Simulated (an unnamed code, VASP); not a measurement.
## Cu: VASP beside the unnamed code

The input INCAR:

```
SYSTEM = Cu
PREC     = Accurate       ! precision mode
ENCUT    = 520            ! plane-wave cutoff, eV
EDIFF    = 1E-7           ! SCF threshold, eV
ISMEAR   = 0              ! smearing method
SIGMA    = 0.15           ! smearing width, eV
LREAL    = .FALSE.        ! projectors in reciprocal space
LASPH    = .TRUE.         ! aspherical terms in the spheres
NELM     = 60             ! most SCF steps
ALGO     = Normal         ! electronic algorithm
ISIF     = 2              ! what is computed and relaxed
LWAVE    = .FALSE.        ! write WAVECAR
LCHARG   = .FALSE.        ! write CHGCAR
NBANDS   = 12             ! bands
```

The input KPOINTS:

```
regular mesh
0
G
  22 22 22
  0 0 0
```

File POSCAR:

```
Cu
1.0
   -1.3917000000      1.3917000000      1.3075500000
    1.3917000000     -1.3917000000      1.3075500000
    1.3917000000      1.3917000000     -1.3075500000
Cu
1
Direct
    0.0000000000      0.0000000000      0.0000000000
```

Input for the unnamed code:

```yaml
crystal:
  lattice:
    - [-1.3917, 1.3917, 1.30755]
    - [1.3917, -1.3917, 1.30755]
    - [1.3917, 1.3917, -1.30755]
  atoms:
    - { symbol: Cu, position: [0.0, 0.0, 0.0] }
basis:
  ecutwfc: 520.0
kpoints:
  mp_grid: { grid: [22, 22, 22] }
hamiltonian:
  xc: lda
  pseudopotentials: { kind: paw, paw: { folder: soft_1 } }
scf:
  occupations: { method: gaussian, width: 0.15 }
output:
  forces: true
  stress: true
  eigenvalues: true
```

Alike in both runs: task single point; functional LDA; k mesh 22 × 22 × 22; occupations gaussian, width 0.15 eV; no spin polarisation.

|  | VASP | unnamed code |
| --- | --- | --- |
| version | VASP 6.6.1 | unnamed code |
| potentials or method | VASP PAW LDA potentials, release 64 (Cu) | scalar-relativistic, plane waves, PAW |
| plane-wave cutoff (eV) | 520 | 520 |
| valence electrons in the cell | 11 | 19 |

```csv
,VASP,unnamed code,unnamed code less VASP
gap on the k mesh at the Fermi level (eV),none,none,-
pressure (GPa),18.0,17.0,-0.99
"traceless stress, the component that is largest in VASP (GPa)",0.49,0.49,+0.005
```

The unnamed code warns that its potentials were made for another functional, while VASP's fit it. LDA's correlation is that of Perdew and Zunger in VASP and of Perdew and Wang (1992) in the unnamed code. A gap of «none» marks a metal or a gap that the smearing closes. VASP's potentials hold 11 valence electrons a cell and the unnamed code's 19, so a difference there can come from the potentials and not from the codes.

Run times:

|  | VASP | unnamed code |
| --- | --- | --- |
| wall time | not given | 3.1 s |
| run on | 1 core | 1 thread |
| processor | Intel Xeon Platinum 8275CL (Skylake/Cascade Lake) | AMD EPYC 9R45 (Zen 5) |
| launch command | `mpirun -np 1 vasp_std > vasp.out` | `dft run input.yaml --threads 1 --pin off --max-ram 2048MiB --backend cpu --events-out ev --progress --plain --runs-dir out` |

Each run was timed once on a shared host, so it is rough. A run may also have computed things that aren't shown. The unnamed code was a development build. These times show the scale of the cost.
